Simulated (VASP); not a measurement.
# CsH (P6_3/mmc) in VASP: settings compared

CsH is run at these levels: PBE, r2SCAN; tasks: single point.

Program: VASP 6.6.1. These are calculated values, not measurements. Logs are shortened: lines on timing, memory, paths and dates and some standing lists are left out, and cuts for length are marked.

## (1) The cell of the first run

Symmetry: P6_3/mmc, No. 194, hexagonal system. The conventional cell has a = 5.339 Å, b = 5.339 Å, c = 6.352 Å, α = 90.00°, β = 90.00°, γ = 120.00°. Cs (site symmetry -6m2) has 5 H at 3.08 to 3.18 Å within 4.1 Å. Within 4.1 Å of H (site symmetry -6m2) lie 5 Cs at 3.08 to 3.18 Å.

## (2) Single point, PBE

The input, INCAR:

```
PREC = Accurate
ENCUT = 500
EDIFF = 1E-6
ISMEAR = 0
SIGMA = 0.01
LREAL = F
LASPH = T
NELM = 120
ALGO = Normal
ISIF = 2
LWAVE = F
LCHARG = F
GGA = PE
NBANDS = 18
GGA_COMPAT = F
```

The input, KPOINTS:

```
Automatic mesh
0
Gamma
  3 3 2
```

The input, POSCAR:

```
CsH
1.0
    5.3394202767     -0.0000000001      0.0000000000
   -2.6697101383      4.6240736011      0.0000000000
    0.0000000000      0.0000000000      6.3516047824
Cs H
2 2
Direct
    0.3333333333      0.6666666667     -0.0624994659
    0.6666666667      0.3333333333      0.4375005341
    0.3333333333      0.6666666667      0.4374994659
    0.6666666667      0.3333333333      0.9374994659
```

Potentials or basis: VASP PAW PBE potentials, release 64 (Cs_sv, H).

Launch:

```bash
$ cat potpaw_PBE.64/Cs_sv/POTCAR potpaw_PBE.64/H/POTCAR > POTCAR
$ mpirun -np 1 vasp_std > vasp.out
```

OUTCAR:

```text
PREC = Accurate
   ENCUT = 500
   EDIFF = 1E-6
   ISMEAR = 0
   LREAL = F
   LASPH = T
   NELM = 120
   ISIF = 2
   GGA = PE

 ion  position               nearest neighbor table
   1  0.333  0.667  0.938-
   2  0.667  0.333  0.438-
   3  0.333  0.667  0.437-
   4  0.667  0.333  0.937-

  LATTYP: Found a hexagonal cell.
 ALAT       =     5.3394202767
 C/A-ratio  =     1.1895682402

  Lattice vectors:

 A1 = (   5.3394202767,  -0.0000000001,   0.0000000000)
 A2 = (  -2.6697101383,   4.6240736011,   0.0000000000)
 A3 = (   0.0000000000,   0.0000000000,   6.3516047824)

Analysis of symmetry for initial positions (statically):
=====================================================================
 Subroutine PRICEL returns:
 Original cell was already a primitive cell.

 Routine SETGRP: Setting up the symmetry group for a
 hexagonal supercell.

 Subroutine GETGRP returns: Found 24 space group operations
 (whereof  6 operations were pure point group operations)
 out of a pool of 24 trial point group operations.

The static configuration has the point symmetry C_3v.
 The point group associated with its full space group is D_6h.

Analysis of symmetry for dynamics (positions and initial velocities):
=====================================================================
 Subroutine PRICEL returns:
 Original cell was already a primitive cell.

 Routine SETGRP: Setting up the symmetry group for a
 hexagonal supercell.

 Subroutine GETGRP returns: Found 24 space group operations
 (whereof  6 operations were pure point group operations)
 out of a pool of 24 trial point group operations.

The dynamic configuration has the point symmetry C_3v.
 The point group associated with its full space group is D_6h.

 Subroutine INISYM returns: Found 24 space group operations
 (whereof  6 operations are pure point group operations),
 and found     1 'primitive' translations

----------------------------------------------------------------------------------------

                                     Primitive cell

  volume of cell :     156.8203

  direct lattice vectors                    reciprocal lattice vectors
     5.339420277 -0.000000000  0.000000000     0.187286250  0.108129767  0.000000000
    -2.669710138  4.624073601  0.000000000     0.000000000  0.216259534  0.000000000
     0.000000000  0.000000000  6.351604782     0.000000000  0.000000000  0.157440526

  length of vectors
     5.339420277  5.339420277  6.351604782     0.216259534  0.216259534  0.157440526

  position of ions in fractional coordinates (direct lattice)
     0.333333333  0.666666667  0.937500534
     0.666666667  0.333333333  0.437500534
     0.333333333  0.666666667  0.437499466
     0.666666667  0.333333333  0.937499466

  ion indices of the primitive-cell ions
   primitive index   ion index
                 1           1
                 2           2
                 3           3
                 4           4

----------------------------------------------------------------------------------------

 KPOINTS: Automatic mesh

Automatic generation of k-mesh.
 Grid dimensions read from file:
 generate k-points for:    3    3    2

 Generating k-lattice:

  Cartesian coordinates                     Fractional coordinates (reciprocal lattice)
     0.062428750  0.036043256  0.000000000     0.333333333  0.000000000  0.000000000
     0.000000000  0.072086511  0.000000000     0.000000000  0.333333333  0.000000000
     0.000000000  0.000000000  0.078720263     0.000000000  0.000000000  0.500000000

  Length of vectors
     0.072086511  0.072086511  0.078720263

  Shift w.r.t. Gamma in fractional coordinates (k-lattice)
     0.000000000  0.000000000  0.000000000

 Subroutine IBZKPT returns following result:
 ===========================================

 Found      6 irreducible k-points:

 Following reciprocal coordinates:
            Coordinates               Weight
  0.000000  0.000000  0.000000      1.000000
  0.333333 -0.000000  0.000000      6.000000
  0.333333  0.333333  0.000000      2.000000
  0.000000  0.000000  0.500000      1.000000
  0.333333 -0.000000  0.500000      6.000000
  0.333333  0.333333  0.500000      2.000000
   k-points           NKPTS =      6   k-points in BZ     NKDIM =      6   number of bands    NBANDS=     18
   number of dos      NEDOS =    301   number of ions     NIONS =      4
   total plane-waves  NPLWV =  76800
   dimension x,y,z NGX =    40 NGY =   40 NGZ =   48
   dimension x,y,z NGXF=    80 NGYF=   80 NGZF=   96
   ions per type =               2   2
   NGX,Y,Z   is equivalent  to a cutoff of  12.45, 12.45, 12.56 a.u.
   NGXF,Y,Z  is equivalent  to a cutoff of  24.91, 24.91, 25.13 a.u.
 SYSTEM =  unknown system
   PREC   = accura    normal or accurate (medium, high low for compatibility)
   ISTART =      0    job   : 0-new  1-cont  2-samecut
   ICHARG =      2    charge: 1-file 2-atom 10-const
   ISPIN  =      1    spin polarized calculation?
   LNONCOLLINEAR =      F non collinear calculations
   LSORBIT =      F    spin-orbit coupling
   LASPH  =      T    aspherical Exc in radial PAW
   ENCUT  =  500.0 eV  36.75 Ry    6.06 a.u.   9.73  9.73 11.58*2*pi/ulx,y,z
   NELM   =    120;   NELMIN=  2; NELMDL= -5     # of ELM steps
   EDIFF  = 0.1E-05   stopping-criterion for ELM
   LREAL  =      F    real-space projection
   EDIFFG = 0.1E-04   stopping-criterion for IOM
   NSW    =      0    number of steps for IOM
   IBRION =     -1    ionic relax: 0-MD 1-quasi-New 2-CG
   NFREE  =      0    steps in history (QN), initial steepest desc. (CG)
   ISIF   =      2    stress and relaxation
   ISYM   =      2    0-nonsym 1-usesym 2-fastsym
   POTIM  = 0.5000    time-step for ionic-motion
   TEBEG  =    0.0;   TEEND  =   0.0 temperature during run
   PSTRESS=    0.0 pullay stress
   NELECT =      20.0000    total number of electrons
   NUPDOWN=      -1.0000    fix difference up-down
   EMIN   =  10.00;   EMAX   =-10.00  energy-range for DOS
   EFERMI =   0.00;   METHOD = LEGACY
   ISMEAR =     0;   SIGMA  =   0.01  broadening in eV -4-tet -1-fermi 0-gaus
   EFERMI_NEDOS =   21; number of points for ismear=-14 and -15
   IALGO  =     38    algorithm
   IMIX   =      4    mixing-type and parameters
     AMIX     =   0.40;   BMIX     =  1.00
     AMIX_MAG =   1.60;   BMIX_MAG =  1.00
  volume/ion in A,a.u.               =      39.21       264.57
  Fermi-wavevector in a.u.,A,eV,Ry     =   0.824045  1.557219  9.239030  0.679050
  Thomas-Fermi vector in A             =   1.935661
   LORBIT       =      0    0 simple, 1 ext, 2 COOP (PROOUT), +10 PAW based schemes
   GGA     = PE    functional components
   LHFCALC =     F    Hartree Fock is set to
   AEXX    =    0.0000 exact exchange contribution
   IVDW    =     0    specifies the selected vdW correction
   LEPSILON=     F    determine dielectric tensor
   LRPA    =     F    only Hartree local field effects (RPA)
 non-spin polarized calculation
 Gauss-broadening in eV      SIGMA  =   0.01
  energy-cutoff  :      500.00
  volume of cell :      156.82
 maximum number of plane-waves:      3996
 NGX is ok and might be reduce to    40
   NGX = 19   NGY = 19   NGZ = 23

 number of electron      19.9999997 magnetization

 Free energy of the ion-electron system (eV)
  ---------------------------------------------------
  ext. energy  EPLUGINS =         0.00000000
  ---------------------------------------------------
  free energy    TOTEN  =        -8.98067440 eV

  energy without entropy =       -8.98067440  energy(sigma->0) =       -8.98067440

 E-fermi :  -0.5843     XC(G=0):  -6.3453

 val. band max:       -0.6344512545   @ k =   0.3333   0.3333   0.5000
 cond. band min:       2.3348617307   @ k =   0.3333  -0.0000   0.0000
 fundamental gap:      2.9693129852
 Fermi energy:        -0.5843031845

 k-point     1 :       0.0000    0.0000    0.0000
  band No.  band energies     occupation
      1     -21.8844      2.00000
      2     -21.7908      2.00000
      3      -8.9930      2.00000
      4      -8.7329      2.00000
      5      -8.7329      2.00000
      6      -8.5226      2.00000
      7      -8.5226      2.00000
      8      -8.3616      2.00000
      9      -1.9391      2.00000
     10      -1.4153      2.00000
     11       3.5420      0.00000
     12       3.8322      0.00000
     13       3.8322      0.00000
     14       4.6355      0.00000
     15       4.6355      0.00000
     16       4.6678      0.00000
     17       4.6678      0.00000
     18       5.0810      0.00000

 k-point     2 :       0.3333   -0.0000    0.0000
  band No.  band energies     occupation
      1     -21.8599      2.00000
      2     -21.8059      2.00000
      3      -8.8566      2.00000
      4      -8.8526      2.00000
      5      -8.7991      2.00000
      6      -8.6682      2.00000
      7      -8.5047      2.00000
      8      -8.4931      2.00000
      9      -1.3928      2.00000
     10      -1.1409      2.00000
     11       2.3349      0.00000
     12       3.5573      0.00000
     13       4.0661      0.00000
     14       4.2649      0.00000
     15       4.9668      0.00000
     16       5.0593      0.00000
     17       5.5384      0.00000
     18       6.0940      0.00000

 k-point     3 :       0.3333    0.3333    0.0000
  band No.  band energies     occupation
      1     -21.8305      2.00000
      2     -21.8305      2.00000
      3      -8.9118      2.00000
      4      -8.7683      2.00000
      5      -8.7683      2.00000
      6      -8.6735      2.00000
      7      -8.6735      2.00000
      8      -8.5303      2.00000
      9      -1.0667      2.00000
     10      -1.0667      2.00000
     11       2.6110      0.00000
     12       3.0045      0.00000
     13       4.5914      0.00000
     14       4.5914      0.00000
     15       4.8031      0.00000
     16       4.8031      0.00000
     17       5.3819      0.00000
     18       6.5063      0.00000

 k-point     4 :       0.0000    0.0000    0.5000
  band No.  band energies     occupation
      1     -21.8376      2.00000
      2     -21.8376      2.00000
      3      -8.7321      2.00000
      4      -8.7321      2.00000
      5      -8.6285      2.00000
      6      -8.6285      2.00000
      7      -8.6285      2.00000
      8      -8.6285      2.00000
      9      -1.2282      2.00000
     10      -1.2282      2.00000
     11       3.5861      0.00000
     12       3.5861      0.00000
     13       3.6177      0.00000
     14       3.6177      0.00000
     15       3.6177      0.00000
     16       3.6177      0.00000
     17       5.2302      0.00000
     18       5.2302      0.00000

 k-point     5 :       0.3333   -0.0000    0.5000
  band No.  band energies     occupation
      1     -21.8326      2.00000
      2     -21.8326      2.00000
      3      -8.9816      2.00000
      4      -8.9816      2.00000
      5      -8.6552      2.00000
      6      -8.6552      2.00000
      7      -8.4764      2.00000
      8      -8.4764      2.00000
      9      -0.8313      2.00000
     10      -0.8313      2.00000
     11       2.3530      0.00000
     12       2.3530      0.00000
     13       4.3327      0.00000
     14       4.3327      0.00000
     15       4.3830      0.00000
     16       4.3830      0.00000
     17       6.3904      0.00000
     18       6.3909      0.00000

 k-point     6 :       0.3333    0.3333    0.5000
  band No.  band energies     occupation
      1     -21.8300      2.00000
      2     -21.8300      2.00000
      3      -9.0305      2.00000
      4      -9.0305      2.00000
      5      -8.7274      2.00000
      6      -8.7274      2.00000
      7      -8.4177      2.00000
      8      -8.4177      2.00000
      9      -0.6345      2.00000
     10      -0.6345      2.00000
     11       2.9553      0.00000
     12       2.9553      0.00000
     13       3.0150      0.00000
     14       3.0150      0.00000
     15       5.3604      0.00000
     16       5.3604      0.00000
     17       5.3729      0.00000
     18       5.3729      0.00000

------------------------ aborting loop because EDIFF is reached ----------------------------------------

  FORCE on cell =-STRESS in cart. coord.  units (eV):
  Direction    XX          YY          ZZ          XY          YZ          ZX
  --------------------------------------------------------------------------------------
  -------------------------------------------------------------------------------------
  Total        0.0445181      0.0445181      0.4963042     -0.0000000      0.0000000      0.0000000
  in kB        0.4548254      0.4548254      5.0705636     -0.0000000      0.0000000      0.0000000
  external PRESSURE =       1.9934048 kB  Pullay stress =       0.0000000 kB

 VOLUME and BASIS-vectors are now :
 -----------------------------------------------------------------------------
  energy-cutoff  :      500.00
  volume of cell :      156.82
      direct lattice vectors                 reciprocal lattice vectors
     5.339420277 -0.000000000  0.000000000     0.187286250  0.108129767  0.000000000
    -2.669710138  4.624073601  0.000000000     0.000000000  0.216259534  0.000000000
     0.000000000  0.000000000  6.351604782     0.000000000  0.000000000  0.157440526

 POSITION                                       TOTAL-FORCE (eV/Angst)
 -----------------------------------------------------------------------------------
     -0.00000      3.08272      5.95463         0.000000      0.000000     -0.000000
      2.66971      1.54136      2.77883        -0.000000      0.000000     -0.000000
     -0.00000      3.08272      2.77882        -0.000000     -0.000000     -0.000000
      2.66971      1.54136      5.95463         0.000000     -0.000000      0.000000
 -----------------------------------------------------------------------------------
    total drift:                               -0.000000      0.000000      0.000589

  FREE ENERGIE OF THE ION-ELECTRON SYSTEM (eV)
  ---------------------------------------------------
  free  energy   TOTEN  =        -8.9806744033 eV

  energy  without entropy=       -8.9806744033  energy(sigma->0) =       -8.98067440
```

Run time: 35 s. Hardware: 1 thread of Intel Xeon 8259CL, shared host; peak memory 0.25 GiB.

What came out:

```yaml
Free_energy: -8.9807 eV
Pressure: 0.2 GPa
Band_gap_on_the_k_mesh: 2.97 eV (least direct gap 3.18 eV)
```

Caveat: the k points lie up to 0.49 Å⁻¹ apart; the structure was generated, so it needn't be the stable form of CsH; spin-orbit coupling is left out, which moves the levels of the heavy elements.

## (3) Single point, PBE

The input, INCAR:

```
SYSTEM = CsH
ALGO = Normal
EDIFF = 1E-6
ENCUT = 500
GGA = PE
GGA_COMPAT = .FALSE.
ISIF = 2
ISMEAR = 0
LASPH = .TRUE.
LCHARG = .FALSE.
LREAL = .FALSE.
LWAVE = .FALSE.
NBANDS = 18
NELM = 120
PREC = Accurate
SIGMA = 0.01
```

The input, KPOINTS:

```
k-points
0
G
  3 3 2
  0 0 0
```

POSCAR is that of step 2.

Potentials or basis: VASP PAW PBE potentials, release 64 (Cs_sv, H).

Launch:

```bash
$ cat potpaw_PBE.64/Cs_sv/POTCAR potpaw_PBE.64/H/POTCAR > POTCAR
$ mpirun -np 1 vasp_std > vasp.out
```

Run time: 31 s. Hardware: 1 thread of Intel Xeon 8259CL, shared host; peak memory 0.24 GiB.

It converged, with:

| Quantity | Value |
| --- | --- |
| Free energy | -8.9807 eV |
| Pressure | 0.2 GPa |
| Band gap on the k mesh | 2.97 eV (least direct gap 3.18 eV) |

Stress tensor (GPa, compression positive):
```
0.05 0.00 0.00
0.00 0.05 0.00
0.00 0.00 0.51
```

Levels at points of the mesh, in eV from the valence-band top:
```csv
k point,band 7,band 8,band 9,band 10,band 11,band 12,band 13,band 14
"(0.00, 0.00, 0.00)",-7.89,-7.73,-1.30,-0.78,4.18,4.47,4.47,5.27
"(0.00, 0.00, 0.50)",-7.99,-7.99,-0.59,-0.59,4.22,4.22,4.25,4.25
```

Caveat: the k points lie up to 0.49 Å⁻¹ apart; the structure was generated, so it needn't be the stable form of CsH; spin-orbit coupling is left out, which moves the levels of the heavy elements. A k mesh can miss the band edges.

## (4) Single point, PBE

The input, INCAR:

```
PREC = Accurate
ENCUT = 500
EDIFF = 1E-6
ISMEAR = 0
SIGMA = 0.01
LREAL = False
LASPH = True
NELM = 120
ALGO = Normal
ISIF = 2
LWAVE = False
LCHARG = False
GGA = PE
NBANDS = 18
GGA_COMPAT = False
```

The input, KPOINTS:

```
Automatic mesh
0
Gamma
  6 6 2
```

POSCAR is that of step 3.

Launch:

```bash
$ cat potpaw_PBE.64/Cs_sv/POTCAR potpaw_PBE.64/H/POTCAR > POTCAR
$ mpirun -np 1 vasp_std > vasp.out
```

Wall time 43 s (1 thread of Intel Xeon 8259CL, shared host); peak memory 0.25 GiB.

It converged, with:

* Free energy: -8.9818 eV
* Pressure: 0.2 GPa
* Band gap on the k mesh: 2.97 eV (least direct gap 3.07 eV)

Stress tensor (GPa, compression positive):
```
0.04 0.00 0.00
0.00 0.04 0.00
0.00 0.00 0.51
```

Levels at points of the mesh, in eV from the valence-band top:
```tsv
k point	band 6	band 7	band 8	band 9	band 10	band 11	band 12	band 13	band 14	band 15
(0.00, 0.00, 0.00)	-7.89	-7.89	-7.73	-1.30	-0.78	4.18	4.47	4.47	5.27	5.27
(0.50, 0.00, 0.00)	-8.08	-7.94	-7.87	-0.57	-0.45	3.01	3.94	4.57	5.07	5.78
(0.00, 0.00, 0.50)	-7.99	-7.99	-7.99	-0.59	-0.59	4.22	4.22	4.25	4.25	4.25
(0.50, 0.00, 0.50)	-8.03	-7.82	-7.82	-0.08	-0.08	2.99	2.99	4.87	4.87	5.29
```

Caveat: the k points lie up to 0.49 Å⁻¹ apart; the structure was generated, so it needn't be the stable form of CsH; spin-orbit coupling is left out, which moves the levels of the heavy elements.

(Continued in part 2 of 2.)
